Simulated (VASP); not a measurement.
A run of VASP 6.6.1 is set up as follows.

POSCAR

```
KCl
1.0
    0.0555904329      3.5072828304      3.5072828304
    3.5072828304      0.0555904329      3.5072828304
    3.5628732633      3.5628732633      0.0000000000
K Cl
1 1
Direct
    0.0035693221      0.0035693221     -0.0035693221
    0.2464306779      0.2464306779      0.2535693221
```

INCAR.step1

```
  PREC = Accurate
  ENCUT = 520
  EDIFF = 1E-5
  ISMEAR = 0
  SIGMA = 0.01
  LREAL = False
  LASPH = True
  NELM = 80
  ALGO = Normal
  ISIF = 2
  LWAVE = True
  LCHARG = False
  NBANDS = 15
  GGA = PE
```

File INCAR.step2:

```
  PREC = Accurate
  ENCUT = 520
  EDIFF = 1E-6
  ISMEAR = 0
  SIGMA = 0.01
  LREAL = False
  LASPH = True
  NELM = 80
  ALGO = Normal
  ISIF = 2
  LWAVE = False
  LCHARG = False
  GGA = PE
  LHFCALC = True
  HFSCREEN = 0.2079
  PRECFOCK = Normal
  NBANDS = 15
  ISTART = 1
```

The input KPOINTS:

```
Automatic mesh
0
Gamma
  4 4 4
```

Potentials or basis: VASP PAW PBE potentials, release 64 (K_sv, Cl).

The run is started by

```sh
$ cat potpaw_PBE.64/K_sv/POTCAR potpaw_PBE.64/Cl/POTCAR > POTCAR
$ cp INCAR.step1 INCAR
$ mpirun -np 1 vasp_std > vasp.out
$ cp INCAR.step2 INCAR
$ mpirun -np 1 vasp_std > vasp.out
```

**Question.** What does it give for the pressure?

**Answer.** 0.2 GPa.

**Question.** What does it give for the band gap on the k mesh?

**Answer.** 6.00 eV (least direct gap 6.03 eV).

Stress tensor (GPa, compression positive):
```
 0.17 -0.10  0.00
-0.10  0.17  0.00
 0.00  0.00  0.16
```

Caveat: the cell differs from its parent crystal (shear xy strain +3.2%); the structure was generated, so it needn't be the stable form of KCl; the PAW data sets were made with another functional, which shifts forces and pressure a little. A k mesh can miss the band edges.

Cost: the HSE06 single point behind this (2 atoms in its input) needed 10 min (wall time) on one MPI rank of Intel Xeon 6975P-C (Granite Rapids). The host was shared with other jobs, which can slow a run.
